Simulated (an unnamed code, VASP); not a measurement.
**Two plane-wave programs on Al16Au**

The input INCAR:

```
PREC = Accurate
ENCUT = 520
EDIFF = 1E-6
ISMEAR = 0
SIGMA = 0.1
LREAL = Auto
LASPH = True
NELM = 100
ALGO = Normal
ISIF = 2
LWAVE = False
LCHARG = False
LDIPOL = True
IDIPOL = 3
DIPOL = 0.5 0.5 0.301
GGA = PE
IVDW = 12
NBANDS = 44
```

KPOINTS

```
regular mesh
0
Gamma
  5 4 1
```

File POSCAR:

```
Al16Au
1.0
    5.6324246412      0.0000000000      0.0000000000
    0.0000000000      7.9654513166      0.0000000000
    0.0000000000      0.0000000000     21.2293510975
Al Au
16 1
Direct
    0.2500000000      0.2500000000      0.1884183827
    0.2500000000      0.7500000000      0.1884183827
    0.7500000000      0.2500000000      0.1884183827
    0.7500000000      0.7500000000      0.1884183827
    0.0000000000      0.0000000000      0.2547466541
    0.0000000000      0.5000000000      0.2547466541
    0.5000000000      0.0000000000      0.2547466541
    0.5000000000      0.5000000000      0.2547466541
    0.2500000000      0.2500000000      0.3240951258
    0.2500000000      0.7500000000      0.3240951258
    0.7500000000      0.2500000000      0.3240951258
    0.7500000000      0.7500000000      0.3240951258
    0.0000000000      0.0000000000      0.3876402562
    0.0000000000      0.5000000000      0.3876402562
    0.5000000000      0.0000000000      0.3876402562
    0.5000000000      0.5000000000      0.3876402562
    0.2500000000      0.1250000000      0.4912703667
```

Input for the unnamed code:

```yaml
crystal:
  lattice:
    - [5.6324246412, 0.0, 0.0]
    - [0.0, 7.9654513166, 0.0]
    - [0.0, 0.0, 21.2293510975]
  atoms:
    - { symbol: Al, position: [0.25, 0.25, 0.1884183827] }
    - { symbol: Al, position: [0.25, 0.75, 0.1884183827] }
    - { symbol: Al, position: [0.75, 0.25, 0.1884183827] }
    - { symbol: Al, position: [0.75, 0.75, 0.1884183827] }
    - { symbol: Al, position: [0.0, 0.0, 0.2547466541] }
    - { symbol: Al, position: [0.0, 0.5, 0.2547466541] }
    - { symbol: Al, position: [0.5, 0.0, 0.2547466541] }
    - { symbol: Al, position: [0.5, 0.5, 0.2547466541] }
    - { symbol: Al, position: [0.25, 0.25, 0.3240951258] }
    - { symbol: Al, position: [0.25, 0.75, 0.3240951258] }
    - { symbol: Al, position: [0.75, 0.25, 0.3240951258] }
    - { symbol: Al, position: [0.75, 0.75, 0.3240951258] }
    - { symbol: Al, position: [0.0, 0.0, 0.3876402562] }
    - { symbol: Al, position: [0.0, 0.5, 0.3876402562] }
    - { symbol: Al, position: [0.5, 0.0, 0.3876402562] }
    - { symbol: Al, position: [0.5, 0.5, 0.3876402562] }
    - { symbol: Au, position: [0.25, 0.125, 0.4912703667] }
basis:
  ecutwfc: 420
kpoints:
  mp_grid: { grid: [5, 4, 1] }
hamiltonian:
  xc: pbe
  dispersion: d3bj
scf:
  occupations: { method: gaussian, width: 0.1 }
output:
  forces: true
  eigenvalues: true
efield:
  axis: 3
  dipole_correction: true
  ramp_width: 0.04
```

Alike in both runs: task single point; functional PBE; dispersion D3(BJ); k mesh 5 × 4 × 1; occupations gaussian, width 0.1 eV; no spin polarisation.

|  | VASP | unnamed code |
| --- | --- | --- |
| version | VASP 6.6.1 | unnamed code |
| potentials or method | VASP PAW PBE potentials, release 64 (Al, Au) | scalar-relativistic, plane waves, PAW |
| plane-wave cutoff (eV) | 520 | 420 |
| valence electrons in the cell | 59 | 67 |

|  | VASP | unnamed code | unnamed code less VASP |
| --- | --- | --- | --- |
| gap on the k mesh at the Fermi level (eV) | none | none | - |
| rms of the force components (eV/Å) | 0.292 | 0.292 | -0.0004 |

Atom by atom the forces differ by 0.002 eV/Å (rms over components). A gap of «none» marks a metal or a gap that the smearing closes. VASP's potentials hold 59 valence electrons a cell and the unnamed code's 67, so a difference there can come from the potentials and not from the codes.

Spin-orbit coupling is off throughout.

Run times:

- unnamed code: 21 s of wall time on 1 thread of an Intel Xeon 6975P-C (Granite Rapids), started by `dft run input.yaml --threads 1 --pin off --max-ram 3072MiB --backend cpu --events-out ev --progress --plain --runs-dir out`.

Each run was timed once on a shared host, so it is rough. A time includes anything else that the run computed. The unnamed code was a development build. These times show the scale of the cost.
